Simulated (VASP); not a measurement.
# B in VASP: notebook, part 2 of 2

VASP 6.6.1. Earlier steps stand in the parts before.

## 3. Relaxation of cell and atoms, PBE

This run uses another cell than the first one.

Input file INCAR:

```
SYSTEM = B
ALGO = Normal
DIPOL = 0.5 0.5 0.500
EDIFF = 1E-7
EDIFFG = -0.01
ENCUT = 500
GGA = PE
GGA_COMPAT = .FALSE.
IBRION = 2
IDIPOL = 3
ISIF = 3
ISMEAR = -1
LASPH = .TRUE.
LCHARG = .FALSE.
LDIPOL = .TRUE.
LREAL = .FALSE.
LWAVE = .FALSE.
NELM = 120
NELMDL = -8
NELMIN = 4
NSW = 80
PREC = Accurate
SIGMA = 0.05
```

Input file KPOINTS:

```
k-points
0
G
  15 15 1
  0 0 0
```

Input file POSCAR:

```
B
1.0
    2.7934515424      0.0000000000      0.0000000000
   -1.3967257712      2.4192000000      0.0000000000
    0.0000000000      0.0000000000     22.0000000000
B
2
Direct
    0.3333333333      0.6666666667      0.5000000000
    0.6666666667      0.3333333333      0.5000000000
```

Potentials or basis: VASP PAW PBE potentials, release 64 (B).

Started as:

```bash
$ cat potpaw_PBE.64/B/POTCAR > POTCAR
$ mpirun -np 1 vasp_std > vasp.out
```

It took 2.3 min on 1 thread of Intel Xeon 8481C, shared host; peak memory 0.24 GiB.

The run converged. Its results:

| Quantity | Value |
| --- | --- |
| Free energy | -10.8603 eV |
| Relaxed cell | a = 2.918 Å, b = 2.918 Å, c = 21.998 Å, α = 90.00°, β = 90.00°, γ = 120.00° |
| Space group after relaxing (to 0.1 Å) | P6/mmm (No. 191) |
| Energy gained by relaxing | 76.0 meV/atom |
| Ionic steps | 4 |
| Band gap on the k mesh | zero (bands 3 and 4 overlap by 2.52 eV) |

The path:
```csv
step,energy change (eV),largest force (eV/Å),pressure (GPa),volume (Å³)
1,0.0000,0.0000,2.55,148.67
2,-0.0493,0.0000,-1.57,175.19
3,-0.1520,0.0000,-0.03,162.49
4,-0.1520,0.0000,0.01,162.20
```

Final structure:
```cif
data_structure
_symmetry_space_group_name_H-M 'P 1'
_symmetry_Int_Tables_number 1
_cell_length_a 2.9179
_cell_length_b 2.9179
_cell_length_c 21.9981
_cell_angle_alpha 90.000
_cell_angle_beta 90.000
_cell_angle_gamma 120.000
_cell_volume 162.20
loop_
_atom_site_label
_atom_site_type_symbol
_atom_site_fract_x
_atom_site_fract_y
_atom_site_fract_z
_atom_site_occupancy
B1 B 0.33333 0.66667 0.50000 1
B2 B 0.66667 0.33333 0.50000 1
```

Levels at points of the mesh, in eV from the Fermi level:
| k point | band 1 | band 2 | band 3 | band 4 | band 5 | band 6 | band 7 |
| --- | --- | --- | --- | --- | --- | --- | --- |
| (0.00, 0.00, 0.00) | -10.17 | -2.37 | 2.00 | 2.00 | 4.73 | 5.36 | 5.71 |

Caveat: the relaxation moved the vacuum too, so the length across it says nothing of the material.

## 4. Single point, PBE (plane stretched by 0.97)

Input file INCAR:

```
ALGO = Normal
DIPOL = 0.5 0.5 0.500
EDIFF = 1E-6
ENCUT = 420
GGA = PE
GGA_COMPAT = False
IDIPOL = 3
ISIF = 2
ISMEAR = -1
LASPH = True
LCHARG = False
LDIPOL = True
LREAL = False
LWAVE = False
NBANDS = 10
NELM = 120
NELMDL = -8
PREC = Accurate
SIGMA = 0.05
```

Input file KPOINTS:

```
k-points
0
Gamma
  15 15 1
```

Input file POSCAR:

```
B
1.0
    2.8306501427      0.0000000000      0.0000000000
   -1.4153250713      2.4514149328      0.0000000000
    0.0000000000      0.0000000000     16.0000000000
B
2
Direct
    0.3333333333      0.6666666667      0.5000000000
    0.6666666667      0.3333333333      0.5000000000
```

Started as:

```bash
$ cat potpaw_PBE.64/B/POTCAR > POTCAR
$ mpirun -np 1 vasp_std > vasp.out
```

Run time: 24 s. Hardware: 1 thread of Intel Xeon 8481C, shared host; peak memory 0.18 GiB.

Results (log left out):

```yaml
Free_energy: -10.7868 eV
Band_gap_on_the_k_mesh: zero (bands 3 and 4 overlap by 2.73 eV)
```

Levels at points of the mesh, in eV from the Fermi level:
```
           k point  band 1  band 2  band 3  band 4  band 5  band 6
(0.00, 0.00, 0.00)  -10.49   -2.62    2.26    2.26    4.76    5.53
```

Caveat: the cell differs from its parent crystal (plane stretched by 0.97).

## 5. Single point, PBE

Edit INCAR of step 4 so:

```diff
@@ -3,2 +3,3 @@
 EDIFF = 1E-6
+EFIELD = -0.5
 ENCUT = 420
```

KPOINTS is that of step 4.

Input file POSCAR:

```
B
1.0
    2.9181960234      0.0000000000      0.0000000000
   -1.4590980117      2.5272318895      0.0000000000
    0.0000000000      0.0000000000     16.0000000000
B
2
Direct
    0.3333333333      0.6666666667      0.5000000000
    0.6666666667      0.3333333333      0.5000000000
```

Started as:

```bash
$ cat potpaw_PBE.64/B/POTCAR > POTCAR
$ mpirun -np 1 vasp_std > vasp.out
```

Wall time 42 s (1 thread of Intel Xeon 8481C, shared host); peak memory 0.19 GiB.

It converged, with:

| Property | Result |
| --- | --- |
| Free energy | -10.8733 eV |
| Band gap on the k mesh | zero (bands 3 and 4 overlap by 2.52 eV) |

Levels at points of the mesh, in eV from the Fermi level:
```tsv
k point	band 1	band 2	band 3	band 4	band 5	band 6	band 7
(0.00, 0.00, 0.00)	-10.17	-2.37	2.00	2.00	3.61	4.90	6.12
```

## 6. Relaxation of cell and atoms, PBE

This run uses another cell than the first one.

Input file INCAR:

```
PREC     = Accurate       # precision mode
ENCUT    = 500            # plane-wave cutoff, eV
EDIFF    = 1E-7           # SCF threshold, eV
ISMEAR   = -1             # smearing method
SIGMA    = 0.05           # smearing width, eV
LREAL    = False          # projectors in reciprocal space
LASPH    = True           # aspherical terms in the spheres
NELM     = 120            # most SCF steps
ALGO     = Normal         # electronic algorithm
ISIF     = 3              # what is computed and relaxed
LWAVE    = False          # write WAVECAR
LCHARG   = False          # write CHGCAR
LDIPOL   = True         
IDIPOL   = 3            
DIPOL    = 0.5 0.5 0.462
GGA      = PE             # functional
IBRION   = 2              # ionic algorithm
NSW      = 32             # ionic steps
EDIFFG   = -0.01          # ionic threshold
GGA_COMPAT= False        
NELMIN   = 4            
NELMDL   = -8
```

Input file KPOINTS:

```
Automatic mesh
0
Gamma
  15 15 1
```

Input file POSCAR:

```
B
1.0
    2.9181960234      0.0000000000      0.0000000000
   -1.4590980117      2.5272318895      0.0000000000
    0.0000000000      0.0000000000     23.8000000000
B
2
Direct
    0.3333333333      0.6666666667      0.4621848740
    0.6666666667      0.3333333333      0.4621848740
```

Potentials or basis: VASP PAW PBE potentials, release 64 (B).

Started as:

```bash
$ cat potpaw_PBE.64/B/POTCAR > POTCAR
$ mpirun -np 1 vasp_std > vasp.out
```

Run time: 43 s. Hardware: 1 thread of Intel Xeon 8481C, shared host; peak memory 0.29 GiB.

The run converged. Its results:

| Item | Value |
| --- | --- |
| Free energy | -10.8612 eV |
| Band gap on the k mesh | zero (bands 3 and 4 overlap by 2.52 eV) |

Final structure:
```cif
data_structure
_symmetry_space_group_name_H-M 'P 1'
_symmetry_Int_Tables_number 1
_cell_length_a 2.9182
_cell_length_b 2.9182
_cell_length_c 23.8000
_cell_angle_alpha 90.000
_cell_angle_beta 90.000
_cell_angle_gamma 120.000
_cell_volume 175.52
loop_
_atom_site_label
_atom_site_type_symbol
_atom_site_fract_x
_atom_site_fract_y
_atom_site_fract_z
_atom_site_occupancy
B1 B 0.33333 0.66667 0.46218 1
B2 B 0.66667 0.33333 0.46218 1
```

Levels at points of the mesh, in eV from the Fermi level:
| k point | band 1 | band 2 | band 3 | band 4 | band 5 | band 6 |
| --- | --- | --- | --- | --- | --- | --- |
| (0.00, 0.00, 0.00) | -10.17 | -2.37 | 2.00 | 2.00 | 4.74 | 5.37 |

Caveat: the relaxation moved the vacuum too, so the length across it says nothing of the material.

## 7. Single point, PBE

This run uses another cell than the first one.

Input file INCAR:

```
SYSTEM = B
PREC = Accurate
ENCUT = 420
EDIFF = 1E-6
ISMEAR = -1
SIGMA = 0.05
LREAL = .False.
LASPH = .True.
NELM = 120
ALGO = Normal
ISIF = 2
LWAVE = .False.
LCHARG = .False.
LDIPOL = .True.
IDIPOL = 3
DIPOL = 0.5 0.5 0.462
GGA = PE
NBANDS = 10
GGA_COMPAT = .False.
NELMDL = -8
```

Input file KPOINTS:

```
regular mesh
0
Gamma
  15 15 1
  0 0 0
```

Input file POSCAR:

```
B
1.0
    2.9181960234      0.0000000000      0.0000000000
   -1.4590980117      2.5272318895      0.0000000000
    0.0000000000      0.0000000000     23.8000000000
B
2
Direct
    0.3333333333      0.6666666667      0.4621848739
    0.6666666667      0.3333333333      0.4621848739
```

Started as:

```bash
$ cat potpaw_PBE.64/B/POTCAR > POTCAR
$ mpirun -np 1 vasp_std > vasp.out
```

Run time: 35 s. Hardware: 1 thread of Intel Xeon 8481C, shared host; peak memory 0.23 GiB.

The run converged. Its results:

| Property | Result |
| --- | --- |
| Free energy | -10.8606 eV |
| Band gap on the k mesh | zero (bands 3 and 4 overlap by 2.52 eV) |

Levels at points of the mesh, in eV from the Fermi level:
```csv
k point,band 1,band 2,band 3,band 4,band 5,band 6
"(0.00, 0.00, 0.00)",-10.17,-2.37,2.00,2.00,4.74,5.37
```

## 8. Summary

| task | cell | cutoff (eV) | electric field (eV/Å) | gap on the mesh (eV) | relaxed volume (Å³/atom) |
| --- | --- | --- | --- | --- | --- |
| single point | a = 2.918, b = 2.918, c = 16.000 Å, angles 90.0, 90.0, 120.0°, 2 atoms | 420 | - | none | - |
| relaxation of cell and atoms | relaxed from a = 2.793, b = 2.793, c = 22.000 Å, angles 90.0, 90.0, 120.0°, 2 atoms | 500 | - | none | 81.10 |
| single point | a = 2.831, b = 2.831, c = 16.000 Å, angles 90.0, 90.0, 120.0°, 2 atoms | 420 | - | none | - |
| single point | a = 2.918, b = 2.918, c = 16.000 Å, angles 90.0, 90.0, 120.0°, 2 atoms | 420 | -0.5 eV/Å | none | - |
| relaxation of cell and atoms | relaxed from a = 2.918, b = 2.918, c = 23.800 Å, angles 90.0, 90.0, 120.0°, 2 atoms | 500 | - | none | 87.76 |
| single point | a = 2.918, b = 2.918, c = 23.800 Å, angles 90.0, 90.0, 120.0°, 2 atoms | 420 | - | none | - |

Alike in all rows: level PBE; potentials or basis VASP PAW PBE potentials, release 64 (B); no spin polarisation; k mesh 15 × 15 × 1; smearing fermi-dirac 0.05 eV.

Caveats: the relaxation moved the vacuum too, so the length across it says nothing of the material (at least some runs).

Total energies depend on the potentials used, so only differences within one code and one set of settings carry meaning.
